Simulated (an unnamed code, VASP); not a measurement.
## One calculation of InSb, two programs

```
In Sb
1.0
     5.19629    0.00000    0.00000
     0.00000    5.54064    0.00000
     0.00000    0.00000    3.06300
In Sb
2 2
Direct
  0.00000 0.00000 0.00000
  0.50000 0.50000 0.00000
  0.50000 0.00000 0.83500
  0.00000 0.50000 0.16500
```

Change from the starting cell: equal xx and yy strain of -3 %.

Alike in both runs: task single point; functional PBE; k mesh 6 × 6 × 11; occupations fermi-dirac, width 0.08 eV; no spin polarisation.

|  | VASP | unnamed code |
| --- | --- | --- |
| version | VASP 6.6.1 | unnamed code |
| potentials or method | VASP PAW PBE potentials, release 64 (In_d, Sb), cutoff 520 eV | all-electron LAPW, scalar-relativistic |

|  | VASP | unnamed code | unnamed code less VASP |
| --- | --- | --- | --- |
| pressure (GPa) | 27.1 | 27.1 | -0.01 |
| traceless stress, the component that is largest in VASP (GPa) | 17.13 | 17.18 | +0.049 |
| rms of the force components (eV/Å) | 0.488 | 0.489 | +0.0007 |

Atom by atom the forces differ by 0.001 eV/Å (rms over components). The unnamed code ran all-electron here, and VASP with PAW potentials.

Neither program's run includes spin-orbit coupling.

Cost of the runs:

|  | VASP | unnamed code |
| --- | --- | --- |
| wall time | not given | 169 s |
| run on | 1 core | 1 thread |
| processor | AMD EPYC 9R45 (Zen 5) | Arm Neoverse V1 |
| launch command | `mpirun -np 1 vasp_std > vasp.out` | `dft run input.yaml --threads 1 --pin off --max-ram 4096MiB --backend cpu --events-out ev --progress --plain --runs-dir out` |

Each time is that of a single run on a host shared with other jobs, which can slow it. A run may also have computed things that aren't shown. The unnamed code was a development build. These times show the scale of the cost.
